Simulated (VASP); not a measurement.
# Co (P3_221) in VASP: relaxation of cell and atoms with PBE

Aim: the relaxation of cell and atoms of Co with PBE.

Program: VASP 6.6.1. These are calculated values, not measurements. Logs are shortened: lines on timing, memory, paths and dates and some standing lists are left out, and cuts for length are marked.

## Step 1: The cell of the first run

Symmetry: P3_221, No. 154, trigonal system. The conventional cell has a = 3.227 Å, b = 3.227 Å, c = 3.667 Å, α = 90.00°, β = 90.00°, γ = 120.00°. Within 2.3 Å of Co (site symmetry 2) lie 2 Co at 1.72 Å.

## Step 2: Relaxation of cell and atoms, PBE

Contents of INCAR:

```
ALGO = Normal
EDIFF = 1E-7
EDIFFG = -0.04
ENCUT = 690
GGA = PE
GGA_COMPAT = F
IBRION = 2
ISIF = 3
ISMEAR = 0
LASPH = T
LCHARG = F
LREAL = F
LWAVE = F
NELM = 120
NELMIN = 4
NSW = 90
PREC = Accurate
SIGMA = 0.1
```

Contents of KPOINTS:

```
k-points
0
Gamma
  6 6 6
```

Contents of POSCAR:

```
Co
1.0
    3.2269754373      0.0000000000      0.0000000000
   -1.6134877186      2.7946427061      0.0000000000
    0.0000000000      0.0000000000      3.6673091430
Co
3
Direct
    0.2170000000      0.0000000000      0.1666666667
    0.0000000000      0.2170000000      0.8333333333
    0.7830000000      0.7830000000      0.5000000000
```

Potentials or basis: VASP PAW PBE potentials, release 64 (Co_sv).

The run is started by

```console
$ cat potpaw_PBE.64/Co_sv/POTCAR > POTCAR
$ mpirun -np 1 vasp_std > vasp.out
```

OUTCAR:

```text
EDIFF = 1E-7
   EDIFFG = -0.04
   ENCUT = 690
   GGA = PE
   IBRION = 2
   ISIF = 3
   ISMEAR = 0
   LASPH = T
   LREAL = F
   NELM = 120
   NELMIN = 4
   NSW = 90
   PREC = Accurate

 ion  position               nearest neighbor table
   1  0.217  0.000  0.167-   3 1.72   2 1.72
   2  0.000  0.217  0.833-   3 1.72   1 1.72
   3  0.783  0.783  0.500-   2 1.72   1 1.72

  LATTYP: Found a hexagonal cell.
 ALAT       =     3.2269754373
 C/A-ratio  =     1.1364539998

  Lattice vectors:

 A1 = (   3.2269754373,   0.0000000000,   0.0000000000)
 A2 = (  -1.6134877186,   2.7946427061,   0.0000000000)
 A3 = (   0.0000000000,   0.0000000000,   3.6673091430)

Analysis of symmetry for initial positions (statically):
=====================================================================
 Subroutine PRICEL returns:
 Original cell was already a primitive cell.

 Routine SETGRP: Setting up the symmetry group for a
 hexagonal supercell.

 Subroutine GETGRP returns: Found  6 space group operations
 (whereof  2 operations were pure point group operations)
 out of a pool of 24 trial point group operations.

The static configuration has the point symmetry C_2 .
 The point group associated with its full space group is D_3 .

Analysis of symmetry for dynamics (positions and initial velocities):
=====================================================================
 Subroutine PRICEL returns:
 Original cell was already a primitive cell.

 Routine SETGRP: Setting up the symmetry group for a
 hexagonal supercell.

 Subroutine GETGRP returns: Found  6 space group operations
 (whereof  2 operations were pure point group operations)
 out of a pool of 24 trial point group operations.

The dynamic configuration has the point symmetry C_2 .
 The point group associated with its full space group is D_3 .

 Subroutine INISYM returns: Found  6 space group operations
 (whereof  2 operations are pure point group operations),
 and found     1 'primitive' translations

----------------------------------------------------------------------------------------

                                     Primitive cell

  volume of cell :      33.0727

  direct lattice vectors                    reciprocal lattice vectors
     3.226975437  0.000000000  0.000000000     0.309887701  0.178913748  0.000000000
    -1.613487719  2.794642706  0.000000000     0.000000000  0.357827495  0.000000000
     0.000000000  0.000000000  3.667309143     0.000000000  0.000000000  0.272679494

  length of vectors
     3.226975437  3.226975437  3.667309143     0.357827495  0.357827495  0.272679494

[... 79 lines left out ...]
   LASPH  =      T    aspherical Exc in radial PAW
   ENCUT  =  690.0 eV  50.71 Ry    7.12 a.u.   6.91  6.91  7.85*2*pi/ulx,y,z
   NELM   =    120;   NELMIN=  4; NELMDL= -5     # of ELM steps
   EDIFF  = 0.1E-06   stopping-criterion for ELM
   LREAL  =      F    real-space projection
   EDIFFG = -.4E-01   stopping-criterion for IOM
   NSW    =     90    number of steps for IOM
   IBRION =      2    ionic relax: 0-MD 1-quasi-New 2-CG
   NFREE  =      1    steps in history (QN), initial steepest desc. (CG)
   ISIF   =      3    stress and relaxation
   ISYM   =      2    0-nonsym 1-usesym 2-fastsym
   POTIM  = 0.5000    time-step for ionic-motion
   TEBEG  =    0.0;   TEEND  =   0.0 temperature during run
   PSTRESS=    0.0 pullay stress
   NELECT =      51.0000    total number of electrons
   NUPDOWN=      -1.0000    fix difference up-down
   EMIN   =  10.00;   EMAX   =-10.00  energy-range for DOS
   EFERMI =   0.00;   METHOD = LEGACY
   ISMEAR =     0;   SIGMA  =   0.10  broadening in eV -4-tet -1-fermi 0-gaus
   EFERMI_NEDOS =   21; number of points for ismear=-14 and -15
   IALGO  =     38    algorithm
   IMIX   =      4    mixing-type and parameters
     AMIX     =   0.40;   BMIX     =  1.00
     AMIX_MAG =   1.60;   BMIX_MAG =  1.00
  volume/ion in A,a.u.               =      11.02        74.40
  Fermi-wavevector in a.u.,A,eV,Ry     =   1.891364  3.574159 48.671535  3.577257
  Thomas-Fermi vector in A             =   2.932523
   LORBIT       =      0    0 simple, 1 ext, 2 COOP (PROOUT), +10 PAW based schemes
   GGA     = PE    functional components
   LHFCALC =     F    Hartree Fock is set to
   AEXX    =    0.0000 exact exchange contribution
   IVDW    =     0    specifies the selected vdW correction
   LEPSILON=     F    determine dielectric tensor
   LRPA    =     F    only Hartree local field effects (RPA)
 conjugate gradient relaxation of ions
 non-spin polarized calculation
 Gauss-broadening in eV      SIGMA  =   0.10
  energy-cutoff  :      690.00
  volume of cell :       33.07
 maximum number of plane-waves:      1377
   NGX = 13   NGY = 13   NGZ = 15

--------------------------------------- Ionic step        1  -------------------------------------------

 number of electron      51.0000043 magnetization

 Free energy of the ion-electron system (eV)
  ---------------------------------------------------
  ext. energy  EPLUGINS =         0.00000000
  ---------------------------------------------------
  free energy    TOTEN  =       -12.73942434 eV

  energy without entropy =      -12.71590319  energy(sigma->0) =      -12.72766376

------------------------ aborting loop because EDIFF is reached ----------------------------------------

  FORCE on cell =-STRESS in cart. coord.  units (eV):
  Direction    XX          YY          ZZ          XY          YZ          ZX
  --------------------------------------------------------------------------------------
  -------------------------------------------------------------------------------------
  Total       12.1497986     12.1497986     32.0513028      0.0000000      0.0000000     -0.0000000
  in kB      588.5863528    588.5863528   1552.6972965      0.0000000      0.0000000     -0.0000000
  external PRESSURE =     909.9566674 kB  Pullay stress =       0.0000000 kB
[... 1695 lines left out ...]
     29      10.0343      0.00000
     30      15.0932      0.00000

 [... further k-points ...]

[... ionic steps 4 to 32 ...]

--------------------------------------- Ionic step       33  -------------------------------------------

 number of electron      50.9999998 magnetization

------------------------ aborting loop because EDIFF is reached ----------------------------------------
[... 69 lines left out ...]
--------------------------------------- Ionic step       35  -------------------------------------------

 number of electron      50.9999997 magnetization

 Free energy of the ion-electron system (eV)
  ---------------------------------------------------
  ext. energy  EPLUGINS =         0.00000000
  ---------------------------------------------------
  free energy    TOTEN  =       -19.87022782 eV

  energy without entropy =      -19.80072399  energy(sigma->0) =      -19.83547590

 E-fermi :  12.4426     XC(G=0): -14.1265

 val. band max:       12.4379042396   @ k =   0.0000   0.3333   0.1667
 cond. band min:      12.4484809533   @ k =   0.3333  -0.0000   0.0000
 fundamental gap:      0.0105767138
 Fermi energy:        12.4426119727
[... 822 lines left out ...]
  FREE ENERGIE OF THE ION-ELECTRON SYSTEM (eV)
  ---------------------------------------------------
  free  energy   TOTEN  =       -19.8702278188 eV

  energy  without entropy=      -19.8007239869  energy(sigma->0) =      -19.83547590

 reached required accuracy - stopping structural energy minimisation
```

OSZICAR:

```text
N       E                     dE             d eps       ncg     rms          rms(c)
DAV:   1     0.129748221698E+04    0.12975E+04   -0.33801E+04  2444   0.625E+03
DAV:   2     0.183940228376E+03   -0.11135E+04   -0.10945E+04  2622   0.144E+03
DAV:   3    -0.457423718687E+01   -0.18851E+03   -0.18416E+03  3096   0.620E+02
DAV:   4    -0.143063310337E+02   -0.97321E+01   -0.95745E+01  3204   0.137E+02
[... 444 lines left out ...]
DAV:   4    -0.198702685319E+02    0.14795E-03   -0.21030E-04  3060   0.297E-01    0.404E-02
DAV:   5    -0.198702285851E+02    0.39947E-04   -0.65401E-05  2994   0.195E-01    0.872E-03
DAV:   6    -0.198702285203E+02    0.64758E-07   -0.81856E-06  3088   0.634E-02    0.568E-03
DAV:   7    -0.198702278230E+02    0.69735E-06   -0.15689E-06  2756   0.259E-02    0.791E-04
DAV:   8    -0.198702278188E+02    0.41509E-08   -0.53788E-08  1056   0.533E-03
  35 F= -.19870228E+02 E0= -.19835476E+02  d E =-.299858E-03
```

It took 19 min on 1 thread of Intel Xeon Platinum 8259CL at 2.50GHz (Skylake/Cascade Lake), shared host; peak memory 0.19 GiB.

What came out:

- Free energy: -19.8702 eV
- Relaxed volume: 10.48 Å³/atom
- Relaxed cell: a = 3.884 Å, b = 3.884 Å, c = 2.405 Å, α = 90.00°, β = 90.00°, γ = 120.00°
- Space group after relaxing (to 0.1 Å): Im-3m (No. 229)
- Pressure after relaxing: 0.1 GPa
- Largest force after relaxing: 0.007 eV/Å
- Band gap on the k mesh: zero (an odd number of electrons rules out a gap without spin polarisation)

Forces in eV/Å, atoms in the order of the input:
```
Co   0.007  0.000  0.000
Co  -0.004  0.006  0.000
Co  -0.004 -0.006  0.000
```

Stress tensor (GPa, compression positive):
```
 0.19  0.00  0.00
 0.00  0.19  0.00
 0.00  0.00 -0.17
```

Final structure:
```
Co
1.0
     3.88445    0.00000    0.00000
    -1.94222    3.36403    0.00000
     0.00000    0.00000    2.40499
Co
3
Cartesian
  1.2941 0.0000 0.4008
  -0.6470 1.1207 2.0042
  1.2952 2.2433 1.2025
```

Caveat: the k points lie up to 0.44 Å⁻¹ apart in the final cell, too coarse for converged energies and pressures of a metal; the highest band is partly filled, so the run has too few bands; a cell axis changed by over 15 % at a fixed basis, so the end point is rough; the run has no spin polarisation. Spin polarisation is off, so any magnetic state and its effect on volume and gap are missing.
